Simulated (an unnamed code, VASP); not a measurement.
## HfWS4: VASP beside the unnamed code

```
Hf W S
1.0
     6.33832    0.00000    0.00000
    -3.16916    5.48914    0.00000
     0.00000    0.00000    3.23451
Hf W S
1 1 4
Direct
  0.66667 0.33333 0.00000
  0.00000 0.00000 0.00000
  0.33333 0.66667 0.00000
  0.67938 0.83969 0.50000
  0.16031 0.83969 0.50000
  0.16031 0.32062 0.50000
```

Change from the starting cell: species swapped into the PrCu4Pd type (P-6m2, No. 187).

Alike in both runs: functional PBE; k mesh 6 × 6 × 4; occupations gaussian, width 0.1 eV; no spin polarisation.

The unnamed code relaxed the structure, and its values are those at the end. VASP's run is a single point on that final structure, the one shown.

```csv
,VASP,unnamed code
version,VASP 6.6.1,unnamed code
potentials or method,"VASP PAW PBE potentials, release 64 (Hf_pv, W_sv, S)","scalar-relativistic, plane waves, PAW"
plane-wave cutoff (eV),520,420
valence electrons in the cell,48,64
```

```tsv
	VASP	unnamed code	unnamed code less VASP
gap on the k mesh at the Fermi level (eV)	none	none	-
pressure (GPa)	-0.1	0.0	+0.12
rms of the force components (eV/Å)	0.013	0.006	-0.0070
```

A gap of «none» marks a metal or a gap that the smearing closes. VASP's potentials hold 48 valence electrons a cell and the unnamed code's 64, so a difference there can come from the potentials and not from the codes.

The k mesh is coarse, so the values compare programs but aren't converged. Spin-orbit coupling is off throughout.

Cost of the runs:

|  | VASP | unnamed code |
| --- | --- | --- |
| wall time | not given | 7.4 min |
| run on | 1 core | 1 thread |
| processor | Intel Xeon Platinum 8375C (Ice Lake) | Intel Xeon at 2.5 GHz (Skylake/Cascade Lake) |
| launch command | `mpirun -np 1 vasp_std > vasp.out` | `dft run input.yaml --threads 1 --pin off --max-ram 2560MiB --backend cpu --events-out ev --progress --plain --runs-dir out` |

Each time is that of a single run on a host shared with other jobs, which can slow it. The unnamed code's time covers its whole relaxation, of 15 steps. The unnamed code was a development build.
